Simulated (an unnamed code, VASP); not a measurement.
# One calculation of Ce3HfO8, two programs

File INCAR:

```
SYSTEM = Ce3HfO8
PREC = Accurate
ENCUT = 600
EDIFF = 1E-6
ISMEAR = 0
SIGMA = 0.1
LREAL = .False.
LASPH = .True.
NELM = 80
ALGO = Normal
ISIF = 3
LWAVE = .False.
LCHARG = .False.
GGA = PE
IBRION = 2
NSW = 90
EDIFFG = -0.04
```

File KPOINTS:

```
regular mesh
0
Gamma
  4 4 4
  0 0 0
```

The input POSCAR:

```
Ce3HfO8
1.0
    5.6882908900      0.0000000000      0.0000000000
    0.0000000000      5.6882908900      0.0000000000
    0.0000000000      0.0000000000      5.6882908900
Ce Hf O
3 1 8
Direct
    0.5000000000      0.0000000000      0.5000000000
    0.5000000000      0.5000000000      0.0000000000
    0.0000000000      0.5000000000      0.5000000000
    0.0000000000      0.0000000000      0.0000000000
    0.7500000000      0.2500000000      0.7500000000
    0.2500000000      0.2500000000      0.2500000000
    0.7500000000      0.7500000000      0.2500000000
    0.2500000000      0.7500000000      0.7500000000
    0.2500000000      0.7500000000      0.2500000000
    0.7500000000      0.7500000000      0.7500000000
    0.2500000000      0.2500000000      0.7500000000
    0.7500000000      0.2500000000      0.2500000000
```

Input for the unnamed code:

```yaml
crystal:
  lattice:
    - [5.68829089, 0.0, 0.0]
    - [0.0, 5.68829089, 0.0]
    - [0.0, 0.0, 5.68829089]
  atoms:
    - { symbol: Ce, position: [0.5, 0.0, 0.5] }
    - { symbol: Ce, position: [0.5, 0.5, 0.0] }
    - { symbol: Ce, position: [0.0, 0.5, 0.5] }
    - { symbol: Hf, position: [0.0, 0.0, 0.0] }
    - { symbol: O, position: [0.75, 0.25, 0.75] }
    - { symbol: O, position: [0.25, 0.25, 0.25] }
    - { symbol: O, position: [0.75, 0.75, 0.25] }
    - { symbol: O, position: [0.25, 0.75, 0.75] }
    - { symbol: O, position: [0.25, 0.75, 0.25] }
    - { symbol: O, position: [0.75, 0.75, 0.75] }
    - { symbol: O, position: [0.25, 0.25, 0.75] }
    - { symbol: O, position: [0.75, 0.25, 0.25] }
basis:
  ecutwfc: 420
kpoints:
  mp_grid: { grid: [4, 4, 4] }
hamiltonian:
  xc: pbe
scf:
  occupations: { method: gaussian, width: 0.1 }
  lower_state_search: "off"
output:
  forces: true
  stress: true
  eigenvalues: true
relax:
  adjacent_minimum: "off"
  f_tol: 0.04
  max_steps: 70
  cell: { stress_tol: 0.4 }
```

Alike in both runs: task relaxation of cell and atoms; functional PBE; k mesh 4 × 4 × 4; occupations gaussian, width 0.1 eV; no spin polarisation.

```csv
,VASP,unnamed code
version,VASP 6.6.1,unnamed code
potentials or method,"VASP PAW PBE potentials, release 64 (Ce, Hf_pv, O), cutoff 600 eV","scalar-relativistic, plane waves, PAW"
valence electrons in the cell,94,110
```

VASP gave:

| Quantity | Value |
| --- | --- |
| gap on the k mesh at the Fermi level, each at its own relaxed structure (eV) | 1.83 |
| relaxed volume (Å³/atom) | 12.87 |
| relaxed length of the cell vector where the two differ most in proportion (Å) | 5.365 |

Problem. Which values does the unnamed code return?

Solution. gap on the k mesh at the Fermi level, each at its own relaxed structure (eV): 1.86; relaxed volume (Å³/atom): 12.93; relaxed length of the cell vector where the two differ most in proportion (Å): 5.374.

VASP's potentials hold 94 valence electrons a cell and the unnamed code's 110, so a difference there can come from the potentials and not from the codes.

Neither program's run includes spin-orbit coupling. Noted on VASP's run: the volume moved by over 15 %.

Cost of the runs:

- unnamed code: 89 s of wall time on 1 thread of an Intel Xeon Platinum 8259CL (Skylake/Cascade Lake), started by `dft run input.yaml --threads 1 --pin off --max-ram 2560MiB --backend cpu --events-out ev --progress --plain --runs-dir out`.

Each time is that of a single run on a shared host, so it is rough. The unnamed code's time covers its whole relaxation, of 7 steps. The unnamed code was a development build.
